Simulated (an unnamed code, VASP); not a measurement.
BP: VASP beside the unnamed code

```
CELL_PARAMETERS angstrom
3.15900 0.00000 0.00000
-1.57950 2.73577 0.00000
0.00000 0.00000 28.00000
ATOMIC_POSITIONS crystal
B 0.33333 0.66667 0.50255
P 0.66667 0.33333 0.49745
```

Alike in both runs: task single point; functional PBE; k mesh 12 × 12 × 1; occupations gaussian, width 0.02 eV; no spin polarisation.

```csv
,VASP,unnamed code
version,VASP 6.6.1,unnamed code
potentials or method,"VASP PAW PBE potentials, release 64 (B, P)","scalar-relativistic, plane waves, PAW"
plane-wave cutoff (eV),420,420
valence electrons in the cell,8,8
```

```csv
,VASP,unnamed code,unnamed code less VASP
gap on the k mesh at the Fermi level (eV),0.90,0.89,-0.012
least direct gap on the mesh (eV),0.90,0.89,-0.012
rms of the force components (eV/Å),0.198,0.197,-0.0008
```

Atom by atom the forces differ by 0.001 eV/Å (rms over components).

Cost of the runs:

- unnamed code: 3.5 s of wall time on 1 thread of an AMD EPYC 7R43 (Zen 3), started by `dft run input.yaml --threads 1 --pin off --max-ram 3072MiB --backend cpu --events-out ev --progress --plain --runs-dir out`.

Each time is that of a single run on a host shared with other jobs, which can slow it. A time includes anything else that the run computed. The unnamed code was a development build. These times show the scale of the cost.
